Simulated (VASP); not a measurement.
Write the native input for VASP 6.6.1 that does the following.

- Task: single point
- Functional: PBE
- Potentials or basis: VASP PAW PBE potentials, release 64 (Co, Si)
- Cutoff: 600 eV
- k mesh: 11 × 11 × 11
- Occupations: fermi-dirac, width 0.05 eV
- Spin: no spin polarisation
- Dipole correction: no
- Further INCAR settings: ALGO = Normal; EDIFF = 1e-06; NBANDS = 16

The structure of CoSi2 lies in POSCAR:

```
CoSi2
1.0
    0.0000000000      2.3778069167      2.3778069167
    2.3778069167      0.0000000000      2.3778069167
    2.3778069167      2.3778069167      0.0000000000
Co Si
1 2
Direct
    0.0000000000      0.0000000000      0.0000000000
    0.2500000000      0.2500000000      0.2500000000
    0.7500000000      0.7500000000      0.7500000000
```

The input as run:

INCAR

```
SYSTEM = CoSi2
PREC = Accurate ; ENCUT = 600
EDIFF = 1E-6 ; ISMEAR = -1
SIGMA = 0.05 ; LREAL = .FALSE.
LASPH = .TRUE. ; NELM = 120
ALGO = Normal ; ISIF = 2
LWAVE = .FALSE. ; LCHARG = .FALSE.
GGA = PE ; NBANDS = 16
GGA_COMPAT = .FALSE.
```

KPOINTS

```
regular mesh
0
G
  11 11 11
  0 0 0
```

Potentials or basis: VASP PAW PBE potentials, release 64 (Co, Si).

Command:

```sh
$ cat potpaw_PBE.64/Co/POTCAR potpaw_PBE.64/Si/POTCAR > POTCAR
$ mpirun -np 1 vasp_std > vasp.out
```

It gave:

The pressure is 140.7 GPa. The band gap on the k mesh is zero (an odd number of electrons rules out a gap without spin polarisation).

Caveat: the cell stands under pressure; an odd number of electrons without spin polarisation forces a metal; a magnetic or distorted state may lie lower.

Run time: 28 s on 1 thread of Intel Xeon 8481C, with other jobs on the host, peak memory 0.18 GiB.
